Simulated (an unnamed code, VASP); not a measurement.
SiC2: VASP beside the unnamed code

```
C Si
1.0
     2.93757    0.00000    0.00000
    -1.46878    2.54401    0.00000
     0.00000    0.00000    7.22610
C Si
4 2
Direct
  0.00000 0.00000 0.88865
  0.66667 0.33333 0.53529
  0.33333 0.66667 0.46471
  0.00000 0.00000 0.11135
  0.33333 0.66667 0.20369
  0.66667 0.33333 0.79631
```

Alike in both runs: task single point; functional PBE; k mesh 12 × 12 × 4; occupations fermi-dirac, width 0.02 eV; no spin polarisation.

```csv
,VASP,unnamed code
version,VASP 6.6.1,unnamed code
potentials or method,"VASP PAW PBE potentials, release 64 (C, Si)","plane waves, PAW"
plane-wave cutoff (eV),520,420
valence electrons in the cell,24,24
```

|  | VASP | unnamed code | unnamed code less VASP |
| --- | --- | --- | --- |
| gap on the k mesh at the Fermi level (eV) | 1.59 | 1.59 | 0.000 |
| pressure (GPa) | 3.2 | 3.2 | +0.03 |
| rms of the force components (eV/Å) | 0.138 | 0.146 | +0.0079 |

Time and hardware:

|  | VASP | unnamed code |
| --- | --- | --- |
| wall time | not given | 1.7 s |
| run on | 1 core | 4 threads |
| processor | Intel Xeon 6975P-C (Granite Rapids) | Arm Neoverse V1 |
| launch command | `mpirun -np 1 vasp_std > vasp.out` | `dft run input.yaml --threads 4 --pin off --max-ram 6451MiB --backend cpu --events-out ev --progress --plain --runs-dir out` |

Each run was timed once on a shared host, so it is rough. A run may also have computed things that aren't shown. The unnamed code was a development build. These times show the scale of the cost.
